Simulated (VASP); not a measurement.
# Ta3H in VASP: relaxation of the atoms with PBE

Aim: the relaxation of the atoms of Ta3H with PBE.

Everything below comes from runs of VASP 6.6.1. Logs are shortened: lines on timing, memory, paths and dates and some standing lists are left out, and cuts for length are marked.

**1. The cell of the first run**

The cell holds a slab with vacuum, 4 atoms: a = 2.874 Å, b = 2.874 Å, c = 20.027 Å, α = 90.00°, β = 90.00°, γ = 109.47°.

**2. Relaxation of the atoms, PBE**

File INCAR:

```
SYSTEM = Ta3H
  PREC = Accurate
  ENCUT = 520
  EDIFF = 1E-6
  ISMEAR = 0
  SIGMA = 0.1
  LREAL = .FALSE.
  LASPH = .TRUE.
  NELM = 60
  ALGO = Normal
  ISIF = 2
  LWAVE = .FALSE.
  LCHARG = .FALSE.
  LDIPOL = .TRUE.
  IDIPOL = 3
  DIPOL = 0.5 0.5 0.366
  GGA = PE
  IBRION = 2
  NSW = 36
  EDIFFG = -0.025
```

File KPOINTS:

```
Automatic mesh
0
G
  10 10 1
  0 0 0
```

File POSCAR:

```
Ta3H
1.0
    2.8743098521      0.0000000000      0.0000000000
   -0.9581032840      2.7099253168      0.0000000000
    0.0000000000      0.0000000000     20.0266897122
Ta H
3 1
Selective dynamics
Direct
    0.5000000000      0.5000000000      0.1997334586  F F F
    0.0000000000      0.0000000000      0.3127671377  F F F
    0.5000000000      0.5000000000      0.4257663066  F F F
    0.5000000000      0.5000000000      0.5266317032  F F T
```

Potentials or basis: VASP PAW PBE potentials, release 64 (Ta_pv, H).

Launch:

```bash
$ cat potpaw_PBE.64/Ta_pv/POTCAR potpaw_PBE.64/H/POTCAR > POTCAR
$ mpirun -np 1 vasp_std > vasp.out
```

OUTCAR:

```text
SYSTEM = Ta3H
   PREC = Accurate
   ENCUT = 520
   EDIFF = 1E-6
   ISMEAR = 0
   LREAL = .FALSE.
   LASPH = .TRUE.
   NELM = 60
   ISIF = 2
   GGA = PE
   IBRION = 2
   NSW = 36
   EDIFFG = -0.025

 ion  position               nearest neighbor table
   1  0.500  0.500  0.200-   2 2.81   2 2.81   2 3.26   2 3.26
   2  0.000  0.000  0.313-   3 2.81   3 2.81   1 2.81   1 2.81   3 3.26   3 3.26   1 3.26   1 3.26

   3  0.500  0.500  0.426-   4 2.02   2 2.81   2 2.81   2 3.26   2 3.26
   4  0.500  0.500  0.527-   3 2.02

  LATTYP: Found a base centered orthorhombic cell.
 ALAT       =     3.3189671337
 B/A-ratio  =     1.4142135624
 C/A-ratio  =     6.0340126629

  Lattice vectors:

 A1 = (   2.8743098521,   0.0000000000,   0.0000000000)
 A2 = (  -0.9581032840,   2.7099253168,   0.0000000000)
 A3 = (   0.0000000000,   0.0000000000,  20.0266897122)

Analysis of symmetry for initial positions (statically):
=====================================================================
 Subroutine PRICEL returns:
 Original cell was already a primitive cell.

 Routine SETGRP: Setting up the symmetry group for a
 base centered orthorhombic supercell.

 Subroutine GETGRP returns: Found  4 space group operations
 (whereof  4 operations were pure point group operations)
 out of a pool of  8 trial point group operations.

The static configuration has the point symmetry C_2v.

Analysis of symmetry for dynamics (positions and initial velocities):
=====================================================================
 Subroutine PRICEL returns:
 Original cell was already a primitive cell.

 Routine SETGRP: Setting up the symmetry group for a
 base centered orthorhombic supercell.

 Subroutine GETGRP returns: Found  4 space group operations
 (whereof  4 operations were pure point group operations)
 out of a pool of  8 trial point group operations.

The dynamic configuration has the point symmetry C_2v.

Analysis of constrained symmetry for selective dynamics:
=====================================================================
 Subroutine PRICEL returns:
 Original cell was already a primitive cell.

 Routine SETGRP: Setting up the symmetry group for a
 base centered orthorhombic supercell.

 Subroutine GETGRP returns: Found  4 space group operations
 (whereof  4 operations were pure point group operations)
 out of a pool of  8 trial point group operations.

The constrained configuration has the point symmetry C_2v.

 Subroutine INISYM returns: Found  4 space group operations
 (whereof  4 operations are pure point group operations),
 and found     1 'primitive' translations

----------------------------------------------------------------------------------------

                                     Primitive cell

  volume of cell :     155.9912

  direct lattice vectors                    reciprocal lattice vectors
     2.874309852  0.000000000  0.000000000     0.347909603  0.123004620  0.000000000
    -0.958103284  2.709925317  0.000000000     0.000000000  0.369013859  0.000000000
     0.000000000  0.000000000 20.026689712     0.000000000  0.000000000  0.049933365

  length of vectors
     2.874309852  2.874309852 20.026689712     0.369013859  0.369013859  0.049933365

  position of ions in fractional coordinates (direct lattice)
     0.500000000  0.500000000  0.199733459
     0.000000000  0.000000000  0.312767138
     0.500000000  0.500000000  0.425766307
     0.500000000  0.500000000  0.526631703

  ion indices of the primitive-cell ions
   primitive index   ion index
                 1           1
                 2           2
                 3           3
                 4           4

----------------------------------------------------------------------------------------

 KPOINTS: Automatic mesh

Automatic generation of k-mesh.
 Grid dimensions read from file:
 generate k-points for:   10   10    1

 Generating k-lattice:

  Cartesian coordinates                     Fractional coordinates (reciprocal lattice)
     0.034790960  0.012300462  0.000000000     0.100000000  0.000000000  0.000000000
     0.000000000  0.036901386  0.000000000     0.000000000  0.100000000  0.000000000
     0.000000000  0.000000000  0.049933365     0.000000000  0.000000000  1.000000000

  Length of vectors
     0.036901386  0.036901386  0.049933365

  Shift w.r.t. Gamma in fractional coordinates (k-lattice)
     0.000000000  0.000000000  0.000000000

 Subroutine IBZKPT returns following result:
 ===========================================

 Found     31 irreducible k-points:

 Following reciprocal coordinates:
            Coordinates               Weight
  0.000000  0.000000  0.000000      1.000000
  0.100000  0.000000  0.000000      4.000000
  0.200000  0.000000  0.000000      4.000000
  0.300000 -0.000000  0.000000      4.000000
  0.400000  0.000000  0.000000      4.000000
  0.500000 -0.000000  0.000000      2.000000
[... 16 lines left out ...]
  0.300000  0.300000  0.000000      2.000000
  0.400000  0.300000  0.000000      4.000000
 [... further k-points ...]
   k-points           NKPTS =     31   k-points in BZ     NKDIM =     31   number of bands    NBANDS=     21
   number of dos      NEDOS =    301   number of ions     NIONS =      4
   total plane-waves  NPLWV =  86400
   dimension x,y,z NGX =    24 NGY =   24 NGZ =  150
   dimension x,y,z NGXF=    48 NGYF=   48 NGZF=  300
   ions per type =               3   1
   NGX,Y,Z   is equivalent  to a cutoff of  13.88, 13.88, 12.45 a.u.
   NGXF,Y,Z  is equivalent  to a cutoff of  27.76, 27.76, 24.90 a.u.
 SYSTEM =  Ta3H
   PREC   = accura    normal or accurate (medium, high low for compatibility)
   ISTART =      0    job   : 0-new  1-cont  2-samecut
   ICHARG =      2    charge: 1-file 2-atom 10-const
   ISPIN  =      1    spin polarized calculation?
   LNONCOLLINEAR =      F non collinear calculations
   LSORBIT =      F    spin-orbit coupling
   LASPH  =      T    aspherical Exc in radial PAW
   ENCUT  =  520.0 eV  38.22 Ry    6.18 a.u.   5.34  5.34 37.24*2*pi/ulx,y,z
   NELM   =     60;   NELMIN=  2; NELMDL= -5     # of ELM steps
   EDIFF  = 0.1E-05   stopping-criterion for ELM
   LREAL  =      F    real-space projection
   EDIFFG = -.3E-01   stopping-criterion for IOM
   NSW    =     36    number of steps for IOM
   IBRION =      2    ionic relax: 0-MD 1-quasi-New 2-CG
   NFREE  =      1    steps in history (QN), initial steepest desc. (CG)
   ISIF   =      2    stress and relaxation
   ISYM   =      2    0-nonsym 1-usesym 2-fastsym
   POTIM  = 0.5000    time-step for ionic-motion
   TEBEG  =    0.0;   TEEND  =   0.0 temperature during run
   PSTRESS=    0.0 pullay stress
   NELECT =      34.0000    total number of electrons
   NUPDOWN=      -1.0000    fix difference up-down
   EMIN   =  10.00;   EMAX   =-10.00  energy-range for DOS
   EFERMI =   0.00;   METHOD = LEGACY
   ISMEAR =     0;   SIGMA  =   0.10  broadening in eV -4-tet -1-fermi 0-gaus
   EFERMI_NEDOS =   21; number of points for ismear=-14 and -15
   IALGO  =     38    algorithm
   IMIX   =      4    mixing-type and parameters
     AMIX     =   0.40;   BMIX     =  1.00
     AMIX_MAG =   1.60;   BMIX_MAG =  1.00
  volume/ion in A,a.u.               =      39.00       263.17
  Fermi-wavevector in a.u.,A,eV,Ry     =   0.985223  1.861801 13.206684  0.970664
  Thomas-Fermi vector in A             =   2.116514
   LORBIT       =      0    0 simple, 1 ext, 2 COOP (PROOUT), +10 PAW based schemes
   GGA     = PE    functional components
   LHFCALC =     F    Hartree Fock is set to
   AEXX    =    0.0000 exact exchange contribution
   IVDW    =     0    specifies the selected vdW correction
   LEPSILON=     F    determine dielectric tensor
   LRPA    =     F    only Hartree local field effects (RPA)
 conjugate gradient relaxation of ions
 non-spin polarized calculation
 Gauss-broadening in eV      SIGMA  =   0.10
  energy-cutoff  :      520.00
  volume of cell :      155.99
 maximum number of plane-waves:      4238
 NGX is ok and might be reduce to    24

 dipolmoment           0.000000      0.000000     -0.371534 electrons x Angstroem

--------------------------------------- Ionic step        1  -------------------------------------------

 number of electron      33.9999996 magnetization

 Free energy of the ion-electron system (eV)
  ---------------------------------------------------
  ext. energy  EPLUGINS =         0.00000000
  ---------------------------------------------------
  free energy    TOTEN  =       -35.92581741 eV

  energy without entropy =      -35.90478690  energy(sigma->0) =      -35.91530215

------------------------ aborting loop because EDIFF is reached ----------------------------------------

  FORCE on cell =-STRESS in cart. coord.  units (eV):
  Direction    XX          YY          ZZ          XY          YZ          ZX
  --------------------------------------------------------------------------------------
  -------------------------------------------------------------------------------------
  Total       -2.4005230     -1.9401965     -1.7126666      0.6510001      0.0000000      0.0000000
  in kB      -24.6556459    -19.9276559    -17.5907089      6.6863876      0.0000000      0.0000000
  external PRESSURE =     -20.7246702 kB  Pullay stress =       0.0000000 kB
[... 137 lines left out ...]
  energy  without entropy=      -36.0726294373  energy(sigma->0) =      -36.08402428

--------------------------------------- Ionic step        5  -------------------------------------------

 number of electron      33.9999996 magnetization

 dipolmoment           0.000000      0.000000      0.075471 electrons x Angstroem

 Free energy of the ion-electron system (eV)
  ---------------------------------------------------
  ext. energy  EPLUGINS =         0.00000000
  ---------------------------------------------------
  free energy    TOTEN  =       -36.09545116 eV

  energy without entropy =      -36.07262767  energy(sigma->0) =      -36.08403941

 E-fermi :  -1.5044     XC(G=0):  -5.5940

 val. band max:       -1.5052501154   @ k =   0.5000   0.1000   0.0000
 cond. band min:      -1.4955800374   @ k =   0.1000   0.1000   0.0000
 fundamental gap:      0.0096700780
 Fermi energy:        -1.5044411982

 k-point     1 :       0.0000    0.0000    0.0000
  band No.  band energies     occupation
      1     -35.9830      2.00000
      2     -35.6332      2.00000
      3     -35.3197      2.00000
      4     -35.2183      2.00000
      5     -35.0725      2.00000
      6     -35.0292      2.00000
[... 550 lines left out ...]
      5     -35.6139      2.00000
      6     -35.5043      2.00000
[... 13 lines left out ...]
     20      -0.1467      0.00000
     21       1.2687      0.00000

 [... further k-points ...]

------------------------ aborting loop because EDIFF is reached ----------------------------------------

 vacuum level on the upper side and lower side of the slab       (xc-potential included)         0.725        -1.059

  FORCE on cell =-STRESS in cart. coord.  units (eV):
  Direction    XX          YY          ZZ          XY          YZ          ZX
  --------------------------------------------------------------------------------------
  -------------------------------------------------------------------------------------
  Total       -2.3688048     -1.8436702      1.3547560      0.7426525      0.0000000      0.0000000
  in kB      -24.3298697    -18.9362398     13.9146273      7.6277445      0.0000000      0.0000000
  external PRESSURE =      -9.7838274 kB  Pullay stress =       0.0000000 kB

 VOLUME and BASIS-vectors are now :
 -----------------------------------------------------------------------------
  energy-cutoff  :      520.00
  volume of cell :      155.99
      direct lattice vectors                 reciprocal lattice vectors
     2.874309852  0.000000000  0.000000000     0.347909603  0.123004620  0.000000000
    -0.958103284  2.709925317  0.000000000     0.000000000  0.369013859  0.000000000
     0.000000000  0.000000000 20.026689712     0.000000000  0.000000000  0.049933365
[... 10 lines left out ...]
  FREE ENERGIE OF THE ION-ELECTRON SYSTEM (eV)
  ---------------------------------------------------
  free  energy   TOTEN  =       -36.0954511627 eV

  energy  without entropy=      -36.0726276667  energy(sigma->0) =      -36.08403941

 reached required accuracy - stopping structural energy minimisation

 vacuum level on the upper side and lower side of the slab         4.866         3.031
```

Wall time 9.8 min (1 thread of Intel Xeon 8481C, shared host); peak memory 0.34 GiB.

What came out:

* Free energy: -36.0955 eV
* Energy gained by relaxing: 42.4 meV/atom
* Ionic steps: 5
* Band gap on the k mesh: zero (bands 17 and 18 overlap by 1.59 eV)

The path:
```csv
step,energy change (eV),largest force on free atoms (eV/Å),pressure (GPa)
1,0.0000,1.4210,-2.07
2,-0.0866,1.0867,-1.78
3,-0.1692,0.0936,-0.92
4,-0.1696,0.0279,-1.00
5,-0.1696,0.0137,-0.98
```

Final structure:
```
CELL_PARAMETERS angstrom
2.87431 0.00000 0.00000
-0.95810 2.70993 0.00000
0.00000 0.00000 20.02669
ATOMIC_POSITIONS crystal
Ta 0.50000 0.50000 0.19973
Ta 0.00000 0.00000 0.31277
Ta 0.50000 0.50000 0.42577
H 0.50000 0.50000 0.51618
```

Caveat: spin-orbit coupling is left out, which moves the levels of the heavy elements.
